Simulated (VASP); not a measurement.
# Ho3O (Pm-3n) in VASP: relaxation of cell and atoms with PBE

Aim: the relaxation of cell and atoms of Ho3O with PBE.

All numbers are computed with VASP 6.6.1; they aren't measurements. Logs are shortened: lines on timing, memory, paths and dates and some standing lists are left out, and cuts for length are marked.

### 1 The cell of the first run

Symmetry: Pm-3n, No. 223, cubic system. The conventional cell has a = 5.742 Å, b = 5.742 Å, c = 5.742 Å, α = 90.00°, β = 90.00°, γ = 90.00°. Ho (site symmetry -4m2) has 10 Ho at 2.87 to 3.52 Å and 4 O at 3.21 Å within 3.8 Å. O (site symmetry m-3) has 12 Ho at 3.21 Å within 4.2 Å.

The cell was generated, and may not be a known phase.

### 2 Relaxation of cell and atoms, PBE

Input file INCAR:

```
  ALGO = Normal
  EDIFF = 1E-7
  EDIFFG = -0.01
  ENCUT = 600
  GGA = PE
  GGA_COMPAT = False
  IBRION = 2
  ISIF = 3
  ISMEAR = 0
  LASPH = True
  LCHARG = False
  LMAXMIX = 6
  LREAL = False
  LWAVE = False
  NELM = 200
  NELMIN = 4
  NSW = 100
  PREC = Accurate
  SIGMA = 0.1
```

Input file KPOINTS:

```
k-points
0
Gamma
  8 8 8
```

Input file POSCAR:

```
Ho3O
1.0
    5.7417854700      0.0000000000      0.0000000000
    0.0000000000      5.7417854700      0.0000000000
    0.0000000000      0.0000000000      5.7417854700
Ho O
6 2
Direct
    0.5000000000      0.2500000000      0.0000000000
    0.5000000000      0.7500000000      0.0000000000
    0.2500000000      0.0000000000      0.5000000000
    0.7500000000      0.0000000000      0.5000000000
    0.0000000000      0.5000000000      0.2500000000
    0.0000000000      0.5000000000      0.7500000000
    0.5000000000      0.5000000000      0.5000000000
    0.0000000000      0.0000000000      0.0000000000
```

Potentials or basis: VASP PAW PBE potentials, release 64 (Ho_3, O), 4f in core.

Command:

```
> cat potpaw_PBE.64/Ho_3/POTCAR potpaw_PBE.64/O/POTCAR > POTCAR
> mpirun -np 1 vasp_std > vasp.out
```

OUTCAR:

```text
EDIFF = 1E-7
   EDIFFG = -0.01
   ENCUT = 600
   GGA = PE
   IBRION = 2
   ISIF = 3
   ISMEAR = 0
   LASPH = True
   LREAL = False
   NELM = 200
   NELMIN = 4
   NSW = 100
   PREC = Accurate

 ion  position               nearest neighbor table
   1  0.500  0.250  0.000-   2 2.87   2 2.87   4 3.52   3 3.52   4 3.52   3 3.52   6 3.52   5 3.52
                             5 3.52   6 3.52
   2  0.500  0.750  0.000-   1 2.87   1 2.87   4 3.52   3 3.52   4 3.52   3 3.52   6 3.52   5 3.52
                             5 3.52   6 3.52
   3  0.250  0.000  0.500-   4 2.87   4 2.87   1 3.52   1 3.52   2 3.52   2 3.52   6 3.52   5 3.52
                             6 3.52   5 3.52
   4  0.750  0.000  0.500-   3 2.87   3 2.87   1 3.52   1 3.52   2 3.52   2 3.52   6 3.52   5 3.52
                             6 3.52   5 3.52
   5  0.000  0.500  0.250-   6 2.87   6 2.87   3 3.52   4 3.52   1 3.52   2 3.52   3 3.52   4 3.52
                             1 3.52   2 3.52
   6  0.000  0.500  0.750-   5 2.87   5 2.87   3 3.52   4 3.52   1 3.52   2 3.52   3 3.52   4 3.52
                             1 3.52   2 3.52
   7  0.500  0.500  0.500-
   8  0.000  0.000  0.000-

  LATTYP: Found a simple cubic cell.
 ALAT       =     5.7417854700

  Lattice vectors:

 A1 = (   5.7417854700,   0.0000000000,   0.0000000000)
 A2 = (   0.0000000000,   5.7417854700,   0.0000000000)
 A3 = (   0.0000000000,   0.0000000000,   5.7417854700)

Analysis of symmetry for initial positions (statically):
=====================================================================
 Subroutine PRICEL returns:
 Original cell was already a primitive cell.

 Routine SETGRP: Setting up the symmetry group for a
 simple cubic supercell.

 Subroutine GETGRP returns: Found 48 space group operations
 (whereof 24 operations were pure point group operations)
 out of a pool of 48 trial point group operations.

The static configuration has the point symmetry T_h .
 The point group associated with its full space group is O_h .

Analysis of symmetry for dynamics (positions and initial velocities):
=====================================================================
 Subroutine PRICEL returns:
 Original cell was already a primitive cell.

 Routine SETGRP: Setting up the symmetry group for a
 simple cubic supercell.

[... 187 lines left out ...]

 POSITION                                       TOTAL-FORCE (eV/Angst)
 -----------------------------------------------------------------------------------
      2.87089      1.43545      0.00000         0.000000     -0.000000     -0.000000
      2.87089      4.30634      0.00000         0.000000      0.000000      0.000000
      1.43545      0.00000      2.87089        -0.000000      0.000000      0.000000
      4.30634      0.00000      2.87089         0.000000     -0.000000     -0.000000
      0.00000      2.87089      1.43545        -0.000000     -0.000000      0.000000
      0.00000      2.87089      4.30634         0.000000     -0.000000      0.000000
      2.87089      2.87089      2.87089        -0.000000     -0.000000      0.000000
      0.00000      0.00000      0.00000        -0.000000     -0.000000      0.000000
 -----------------------------------------------------------------------------------
    total drift:                                0.000000     -0.000000      0.000000

  FREE ENERGIE OF THE ION-ELECTRON SYSTEM (eV)
  ---------------------------------------------------
  free  energy   TOTEN  =       -36.8764078010 eV

  energy  without entropy=      -36.8336524398  energy(sigma->0) =      -36.85503012

--------------------------------------- Ionic step        2  -------------------------------------------

 number of electron      65.9999996 magnetization

 Free energy of the ion-electron system (eV)
  ---------------------------------------------------
  ext. energy  EPLUGINS =         0.00000000
  ---------------------------------------------------
  free energy    TOTEN  =       -36.88523979 eV

  energy without entropy =      -36.84186843  energy(sigma->0) =      -36.86355411

 E-fermi :   3.2813     XC(G=0): -10.1192

 val. band max:        3.2729020926   @ k =   0.2500   0.1250   0.1250
 cond. band min:       3.2834967247   @ k =   0.5000   0.5000   0.0000
 fundamental gap:      0.0105946321
 Fermi energy:         3.2813185335

 k-point     1 :       0.0000    0.0000    0.0000
  band No.  band energies     occupation
      1     -21.8612      2.00000
      2     -21.8612      2.00000
      3     -21.6952      2.00000
      4     -21.1384      2.00000
      5     -21.1384      2.00000
      6     -21.1384      2.00000
[... 997 lines left out ...]
     38       4.6437      0.00000
     39       4.7413      0.00000

 [... further k-points ...]

------------------------ aborting loop because EDIFF is reached ----------------------------------------

  FORCE on cell =-STRESS in cart. coord.  units (eV):
  Direction    XX          YY          ZZ          XY          YZ          ZX
  --------------------------------------------------------------------------------------
  -------------------------------------------------------------------------------------
  Total       -0.0334412     -0.0334412     -0.0334412      0.0000000     -0.0000000      0.0000000
  in kB       -0.2779615     -0.2779615     -0.2779615      0.0000000     -0.0000000      0.0000000
  external PRESSURE =      -0.2779615 kB  Pullay stress =       0.0000000 kB

 VOLUME and BASIS-vectors are now :
 -----------------------------------------------------------------------------
  energy-cutoff  :      600.00
  volume of cell :      192.76
      direct lattice vectors                 reciprocal lattice vectors
     5.776560103 -0.000000000  0.000000000     0.173113407 -0.000000000  0.000000000
     0.000000000  5.776560103  0.000000000     0.000000000  0.173113407  0.000000000
    -0.000000000 -0.000000000  5.776560103    -0.000000000 -0.000000000  0.173113407

 POSITION                                       TOTAL-FORCE (eV/Angst)
 -----------------------------------------------------------------------------------
      2.88828      1.44414      5.77656        -0.000000     -0.000000     -0.000000
      2.88828      4.33242      0.00000         0.000000      0.000000      0.000000
      1.44414     -0.00000      2.88828        -0.000000      0.000000     -0.000000
      4.33242      5.77656      2.88828         0.000000     -0.000000      0.000000
      5.77656      2.88828      1.44414        -0.000000     -0.000000      0.000000
     -0.00000      2.88828      4.33242         0.000000      0.000000     -0.000000
      2.88828      2.88828      2.88828        -0.000000      0.000000     -0.000000
      5.77656      5.77656      0.00000        -0.000000      0.000000     -0.000000
 -----------------------------------------------------------------------------------
    total drift:                                0.000000     -0.000000     -0.000000

  FREE ENERGIE OF THE ION-ELECTRON SYSTEM (eV)
  ---------------------------------------------------
  free  energy   TOTEN  =       -36.8852397890 eV

  energy  without entropy=      -36.8418684335  energy(sigma->0) =      -36.86355411

 reached required accuracy - stopping structural energy minimisation
```

CONTCAR:

```text
Ho3O
   1.00000000000000
     5.7765601026796611   -0.0000000000000000    0.0000000000000000
     0.0000000000000000    5.7765601026796611    0.0000000000000000
    -0.0000000000000000   -0.0000000000000000    5.7765601026796611
  Ho              O
     6     2
Direct
     0.5000000000000000    0.2500000000000000    1.0000000000000000
     0.5000000000000000    0.7500000000000000    0.0000000000000000
     0.2500000000000000    0.0000000000000000    0.5000000000000000
     0.7500000000000000    1.0000000000000000    0.5000000000000000
     1.0000000000000000    0.5000000000000000    0.2500000000000000
     0.0000000000000000    0.5000000000000000    0.7500000000000000
     0.5000000000000000    0.5000000000000000    0.5000000000000000
     1.0000000000000000    1.0000000000000000    0.0000000000000000

  0.00000000E+00  0.00000000E+00  0.00000000E+00
  0.00000000E+00  0.00000000E+00  0.00000000E+00
  0.00000000E+00  0.00000000E+00  0.00000000E+00
  0.00000000E+00  0.00000000E+00  0.00000000E+00
  0.00000000E+00  0.00000000E+00  0.00000000E+00
  0.00000000E+00  0.00000000E+00  0.00000000E+00
  0.00000000E+00  0.00000000E+00  0.00000000E+00
  0.00000000E+00  0.00000000E+00  0.00000000E+00
```

Run time: 14 min. Hardware: 1 thread of Intel Xeon Platinum 8375C at 2.90GHz (Ice Lake), shared host; peak memory 0.49 GiB.

What came out:

| Item | Value |
| --- | --- |
| Free energy | -36.8852 eV |
| Relaxed volume | 24.09 Å³/atom |
| Relaxed cell | a = 5.777 Å, b = 5.777 Å, c = 5.777 Å, α = 90.00°, β = 90.00°, γ = 90.00° |
| Space group after relaxing (to 0.1 Å) | Pm-3n (No. 223) |
| Energy gained by relaxing | 1.1 meV/atom |
| Ionic steps | 2 |
| Pressure after relaxing | 0.0 GPa |
| Band gap on the k mesh | zero (bands 33 and 34 overlap by 1.07 eV) |

Step by step:
```tsv
step	energy change (eV)	largest force (eV/Å)	pressure (GPa)	volume (Å³)
1	0.0000	0.0000	0.85	189.30
2	-0.0088	0.0000	-0.03	192.76
```

Final structure:
```xyz
8
Lattice="5.7766 0.0000 0.0000 0.0000 5.7766 0.0000 0.0000 0.0000 5.7766" Properties=species:S:1:pos:R:3 pbc="T T T"
Ho    2.8883    1.4441    5.7766
Ho    2.8883    4.3324    0.0000
Ho    1.4441    0.0000    2.8883
Ho    4.3324    5.7766    2.8883
Ho    5.7766    2.8883    1.4441
Ho    0.0000    2.8883    4.3324
O     2.8883    2.8883    2.8883
O     5.7766    5.7766    0.0000
```

Levels at points of the mesh, in eV from the Fermi level:
| k point | band 29 | band 30 | band 31 | band 32 | band 33 | band 34 | band 35 | band 36 | band 37 | band 38 |
| --- | --- | --- | --- | --- | --- | --- | --- | --- | --- | --- |
| (0.00, 0.00, 0.00) | -1.76 | -1.11 | -1.11 | -1.11 | -0.33 | 0.13 | 0.83 | 0.83 | 0.83 | 1.03 |
| (0.50, 0.00, 0.00) | -1.19 | -1.19 | -0.82 | -0.82 | 0.00 | 0.00 | 0.04 | 0.04 | 0.59 | 0.59 |
| (0.50, 0.50, 0.00) | -1.23 | -0.96 | -0.44 | -0.33 | 0.00 | 0.00 | 0.09 | 0.40 | 0.53 | 1.67 |
| (0.50, 0.50, 0.50) | -0.83 | -0.83 | -0.83 | -0.83 | 0.96 | 0.96 | 0.96 | 0.96 | 0.96 | 0.96 |

Caveat: spin-orbit coupling is left out, which moves the levels of the heavy elements; the 4f electrons are frozen in the core, so they carry no moment and show no levels; the run has no spin polarisation.
